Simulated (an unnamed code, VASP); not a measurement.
Two plane-wave programs on NbH2

Contents of POSCAR:

```
NbH2
1.0
    0.0000000000      2.2845582332      2.2845582332
    2.2845582332      0.0000000000      2.2845582332
    2.2845582332      2.2845582332      0.0000000000
Nb H
1 2
Direct
   -0.0750000000      0.0250000000      0.0250000000
    0.3250000000      0.2250000000      0.2250000000
    0.7500000000      0.7500000000      0.7500000000
```

The input INCAR.step1:

```
SYSTEM = NbH2
PREC     = Accurate       ! precision mode
ENCUT    = 520            ! plane-wave cutoff, eV
ISMEAR   = -1             ! smearing method
SIGMA    = 0.05           ! smearing width, eV
LREAL    = .False.        ! projectors in reciprocal space
LASPH    = .True.         ! aspherical terms in the spheres
NELM     = 80             ! most SCF steps
NBANDS   = 14             ! bands
GGA      = PE             ! functional
ALGO     = Normal         ! electronic algorithm
EDIFF    = 1E-4           ! SCF threshold, eV
LWAVE    = .True.         ! write WAVECAR
LCHARG   = .False.        ! write CHGCAR
```

File INCAR.step2:

```
SYSTEM = NbH2
PREC     = Accurate       ! precision mode
ENCUT    = 520            ! plane-wave cutoff, eV
EDIFF    = 1E-8           ! SCF threshold, eV
ISMEAR   = -1             ! smearing method
SIGMA    = 0.05           ! smearing width, eV
LREAL    = .False.        ! projectors in reciprocal space
LASPH    = .True.         ! aspherical terms in the spheres
NELM     = 80             ! most SCF steps
ALGO     = Normal         ! electronic algorithm
ISIF     = 2              ! what is computed and relaxed
LWAVE    = .False.        ! write WAVECAR
LCHARG   = .False.        ! write CHGCAR
METAGGA  = R2SCAN         ! meta-GGA
LMIXTAU  = .True.       
LEFG     = .True.       
NBANDS   = 14             ! bands
ISTART   = 1
```

KPOINTS

```
Automatic mesh
0
Gamma
  10 10 10
  0 0 0
```

Input for the unnamed code:

```yaml
crystal:
  lattice:
    - [0.0, 2.2845582332, 2.2845582332]
    - [2.2845582332, 0.0, 2.2845582332]
    - [2.2845582332, 2.2845582332, 0.0]
  atoms:
    - { symbol: Nb, position: [-0.075, 0.025, 0.025] }
    - { symbol: H, position: [0.325, 0.225, 0.225] }
    - { symbol: H, position: [0.75, 0.75, 0.75] }
kpoints:
  mp_grid: { grid: [10, 10, 10] }
scf:
  occupations: { method: fermi_dirac, width: 0.05 }
hamiltonian:
  xc: r2scan
  pseudopotentials: { kind: paw }
output:
  forces: true
  stress: true
  eigenvalues: true
  efg: { contact_densities: true }
  populations: true
  write_density: true
  write_potential: true
  elf: true
  volumetric_format: npy
```

Change from the starting cell: shortest bond scaled by 0.8, PAW files.

Alike in both runs: task electric field gradients; functional r2SCAN; k mesh 10 × 10 × 10; occupations fermi-dirac, width 0.05 eV; no spin polarisation.

```csv
,VASP,unnamed code
version,VASP 6.6.1,unnamed code
potentials or method,"VASP PAW PBE potentials, release 64 (Nb_sv, H)","PAW with the unnamed code's default frozen-core files, scalar-relativistic"
plane-wave cutoff (eV),520,500
valence electrons in the cell,15,15
```

The unnamed code gave:

- pressure (GPa): 7.1
- traceless stress, the component that is largest in VASP (GPa): -10.56
- rms of the force components (eV/Å): 2.256
- size of Vzz on the site where it differs most (V/Å²): 53.8

Q: Which values does VASP return?

A: Pressure (GPa): 6.8; traceless stress, the component that is largest in VASP (GPa): -10.58; rms of the force components (eV/Å): 2.257; size of Vzz on the site where it differs most (V/Å²): 56.4.

VASP's potentials were made for PBE, not for r2SCAN. Atom by atom the forces differ by 0.000 eV/Å (rms over components).

Time and hardware:

|  | unnamed code | VASP |
| --- | --- | --- |
| wall time | 7.1 s | not given |
| run on | 1 thread | 1 core |
| processor | Intel Xeon Platinum 8488C (Sapphire Rapids) | AMD EPYC 9R45 (Zen 5) |
| launch command | `dft run input.yaml --threads 1 --pin off --max-ram 3072MiB --backend cpu --events-out ev --progress --plain --runs-dir out` | `mpirun -np 1 vasp_std > vasp.out` |

Each time is that of a single run on a shared host, so it is rough. A time includes anything else that the run computed. The unnamed code was a development build.
